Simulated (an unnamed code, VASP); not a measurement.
**One calculation of CsCl, two programs**

```
CELL_PARAMETERS angstrom
4.12300 -0.04123 -0.04123
-0.04123 4.12300 -0.04123
-0.04123 -0.04123 4.12300
ATOMIC_POSITIONS crystal
Cs 0.00000 0.00000 0.00000
Cl 0.50000 0.50000 0.50000
```

Change from the starting cell: equal xy, yz and zx shear strains of -2 %.

Alike in both runs: task single point; functional PBEsol; k mesh 6 × 6 × 6; occupations fermi-dirac, width 0.03 eV; no spin polarisation.

|  | VASP | unnamed code |
| --- | --- | --- |
| version | VASP 6.6.1 | unnamed code |
| potentials or method | VASP PAW PBE potentials, release 64 (Cs_sv, Cl), cutoff 500 eV | all-electron LAPW, scalar-relativistic |

The unnamed code gave:

- gap on the k mesh at the Fermi level (eV): 5.04
- pressure (GPa): -0.6
- traceless stress, the component that is largest in VASP (GPa): 0.15

Question: Which values does VASP return?

Answer: gap on the k mesh at the Fermi level (eV): 5.03; pressure (GPa): -0.6; traceless stress, the component that is largest in VASP (GPa): 0.16.

VASP's potentials were made for PBE, not for PBEsol. The unnamed code ran all-electron here, and VASP with PAW potentials.

Neither program's run includes spin-orbit coupling.

Cost of the runs:

- unnamed code: 7.2 s of wall time on 1 thread of an Arm Neoverse V1, started by `dft run input.yaml --threads 1 --pin off --max-ram 3072MiB --backend cpu --events-out ev --progress --plain --runs-dir out`.

Each time is that of a single run on a host shared with other jobs, which can slow it. A time includes anything else that the run computed. The unnamed code was a development build. These times show the scale of the cost.
